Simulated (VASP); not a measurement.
Set up this calculation in VASP 6.6.1, as the native input.

```
Task                   : single point
Functional             : PBE
Potentials or basis    : VASP PAW PBE potentials, release 64 (Mn_pv, Si, C)
Cutoff                 : 520 eV
k mesh                 : 10 × 10 × 8
Occupations            : gaussian, width 0.1 eV
Spin                   : no spin polarisation
Dipole correction      : no
Further INCAR settings : ALGO = Normal; EDIFF = 1e-06; NBANDS = 26
```

The structure of MnSi4C lies in POSCAR:

```
MnSi4C
1.0
    3.8362904073      0.0000000000      0.0000000000
    0.0000000000      3.8362904073      0.0000000000
    0.0000000000      0.0000000000      5.0097755682
Mn Si C
1 4 1
Direct
    0.5000000000      0.5000000000      0.5000000000
    0.0000000000      0.5000000000      0.7506631311
    0.5000000000      0.0000000000      0.7506631311
    0.0000000000      0.5000000000      0.2493368689
    0.5000000000      0.0000000000      0.2493368689
    0.0000000000      0.0000000000      0.0000000000
```

The cell was generated, and may not be a known phase.

These files were run (other wordings do the same):

INCAR

```
SYSTEM = MnSi4C
ALGO = Normal
EDIFF = 1E-6
ENCUT = 520
GGA = PE
ISIF = 2
ISMEAR = 0
LASPH = .TRUE.
LCHARG = .TRUE.
LELF = .TRUE.
LREAL = .FALSE.
LVHAR = .TRUE.
LWAVE = .FALSE.
NBANDS = 26
NELM = 60
PREC = Accurate
SIGMA = 0.1
```

KPOINTS

```
k-points
0
G
  10 10 8
  0 0 0
```

Potentials or basis: VASP PAW PBE potentials, release 64 (Mn_pv, Si, C).

Command:

```console
$ cat potpaw_PBE.64/Mn_pv/POTCAR potpaw_PBE.64/Si/POTCAR potpaw_PBE.64/C/POTCAR > POTCAR
$ mpirun -np 1 vasp_std > vasp.out
```

Results of the run:

| Item | Value |
| --- | --- |
| Pressure | -0.1 GPa |
| Largest force | 0.012 eV/Å |
| Band gap on the k mesh | zero (an odd number of electrons rules out a gap without spin polarisation) |

Caveat: the run has no spin polarisation.

Wall time 4.8 min on 1 thread of Intel Xeon 8259CL (shared host), peak memory 0.31 GiB.
